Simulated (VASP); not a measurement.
Wanted: the native input for a VASP 6.6.1 run.

```
Task                    : density of states
Functional              : PBE
Potentials or basis     : VASP PAW PBE potentials, release 64 (K_sv, Ti_sv, F)
Cutoff                  : 520 eV
k mesh                  : 4 × 4 × 4
Occupations             : fermi-dirac, width 0.1 eV
Spin                    : no spin polarisation
Dipole correction       : no
k mesh for the DOS      : 6 × 6 × 6
Occupations for the DOS : tetrahedron
Further INCAR settings  : ALGO = Normal; EDIFF = 1e-06
```

The system is K2TiF5 (a cell with a defect).

```
K Ti F
1.0
     2.93184    5.07903    0.00110
    -2.93043    5.07821    0.00151
    -0.00033    0.00123    4.76779
K Ti F
2 1 5
Direct
  0.34880 0.34135 0.70276
  0.67029 0.65390 0.30490
  0.99318 0.01445 0.01066
  0.14632 0.16097 0.24423
  0.67227 0.19038 0.25775
  0.15980 0.69376 0.22257
  0.84368 0.84665 0.76768
  0.85081 0.30656 0.78654
```

These files were run (other wordings do the same):

POSCAR

```
K2TiF5
1.0
    2.9318390000      5.0790260000      0.0011030000
   -2.9304270000      5.0782100000      0.0015110000
   -0.0003310000      0.0012270000      4.7677870000
K Ti F
2 1 5
Direct
    0.3488030000      0.3413480000      0.7027610000
    0.6702850000      0.6538960000      0.3049050000
    0.9931800000      0.0144460000      0.0106650000
    0.1463150000      0.1609700000      0.2442300000
    0.6722740000      0.1903770000      0.2577470000
    0.1598020000      0.6937620000      0.2225720000
    0.8436800000      0.8466490000      0.7676760000
    0.8508150000      0.3065580000      0.7865440000
```

INCAR.step1

```
SYSTEM = K2TiF5
ALGO = Normal ; EDIFF = 1E-6
ENCUT = 520 ; GGA = PE
ISIF = 2 ; ISMEAR = -1
LASPH = .True. ; LCHARG = .True.
LMAXMIX = 4 ; LREAL = .False.
LWAVE = .False. ; NBANDS = 42
NELM = 100 ; PREC = Accurate
SIGMA = 0.1
```

KPOINTS.step1

```
k-points
0
Gamma
  4 4 4
  0 0 0
```

INCAR.step2

```
SYSTEM = K2TiF5
ALGO = Normal ; EDIFF = 1E-6
ENCUT = 520 ; GGA = PE
ICHARG = 11 ; ISIF = 2
ISMEAR = -5 ; LASPH = .True.
LCHARG = .False. ; LMAXMIX = 4
LORBIT = 11 ; LREAL = .False.
LWAVE = .False. ; NEDOS = 1001
NELM = 100 ; PREC = Accurate
SIGMA = 0.1
```

KPOINTS.step2

```
k-points
0
Gamma
  6 6 6
  0 0 0
```

Potentials or basis: VASP PAW PBE potentials, release 64 (K_sv, Ti_sv, F).

Launch:

```bash
$ cat potpaw_PBE.64/K_sv/POTCAR potpaw_PBE.64/Ti_sv/POTCAR potpaw_PBE.64/F/POTCAR > POTCAR
$ cp INCAR.step1 INCAR
$ cp KPOINTS.step1 KPOINTS
$ mpirun -np 1 vasp_std > vasp.out
$ cp INCAR.step2 INCAR
$ cp KPOINTS.step2 KPOINTS
$ mpirun -np 1 vasp_std > vasp.out
```

It gave:

```
Valence electrons inside the program's atomic spheres : K 7.55; Ti 10.12; F 6.10, 6.08, 6.09, 6.07
```

Caveat: an odd number of electrons without spin polarisation forces a metal; a magnetic or distorted state may lie lower; semilocal functionals often make such compounds metallic where correlation or magnetic order opens a gap, which also shifts bond lengths.

Wall time 5.2 min on 1 thread of Intel(R) Xeon(R) 6975P-C (Granite Rapids), with other jobs on the host, peak memory 0.63 GiB.
